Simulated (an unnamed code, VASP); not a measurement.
## Si in VASP and in the unnamed code

Contents of POSCAR:

```
Si
1.0
    0.0000000000      2.7135600000      2.7135600000
    2.7135600000      0.0000000000      2.7135600000
    2.7135600000      2.7135600000      0.0000000000
Si
2
Direct
    0.7500000000      0.7500000000      0.7500000000
    0.5000000000      0.5000000000      0.5000000000
```

Contents of INCAR.step1:

```
  PREC = Accurate
  ENCUT = 440
  EDIFF = 1E-5
  ISMEAR = 0
  SIGMA = 0.01
  LREAL = False
  LASPH = True
  NELM = 120
  ALGO = Normal
  ISIF = 2
  LWAVE = True
  LCHARG = False
  NBANDS = 11
  GGA = PE
  GGA_COMPAT = False
```

File INCAR.step2:

```
  PREC = Accurate
  ENCUT = 440
  EDIFF = 1E-6
  ISMEAR = 0
  SIGMA = 0.01
  LREAL = False
  LASPH = True
  NELM = 120
  ALGO = Normal
  ISIF = 2
  LWAVE = False
  LCHARG = False
  METAGGA = R2SCAN
  LHFCALC = True
  AEXX = 0.1
  LMIXTAU = True
  PRECFOCK = Normal
  NBANDS = 11
  ISTART = 1
  GGA_COMPAT = False
```

Contents of KPOINTS:

```
Automatic mesh
0
Gamma
  4 4 4
```

Input for the unnamed code:

```yaml
crystal:
  lattice:
    - [0.0, 2.71356, 2.71356]
    - [2.71356, 0.0, 2.71356]
    - [2.71356, 2.71356, 0.0]
  atoms:
    - { symbol: Si, position: [0.75, 0.75, 0.75] }
    - { symbol: Si, position: [0.5, 0.5, 0.5] }
basis:
  ecutwfc: 510.0
kpoints:
  mp_grid:
    grid: [4, 4, 4]
hamiltonian:
  xc: r2scanh
scf:
  max_iter: 100
  occupations:
    method: fixed
output:
  eigenvalues: true
```

Alike in both runs: task single point; functional r2SCANh; k mesh 4 × 4 × 4; no spin polarisation.

|  | VASP | unnamed code |
| --- | --- | --- |
| version | VASP 6.6.1 | unnamed code |
| potentials or method | VASP PAW PBE potentials, release 64 (Si), cutoff 440 eV | plane waves, PAW |
| occupations | gaussian, width 0.01 eV | fixed |
| valence electrons in the cell | 8 | 8 |

VASP gave:

- gap on the k mesh at the Fermi level (eV): 1.39

Q: Which values does the unnamed code return?

A: gap on the k mesh at the Fermi level (eV): 1.35.

VASP's potentials were made for PBE, not for r2SCANh.

The k mesh is coarse, so the values compare programs but aren't converged.
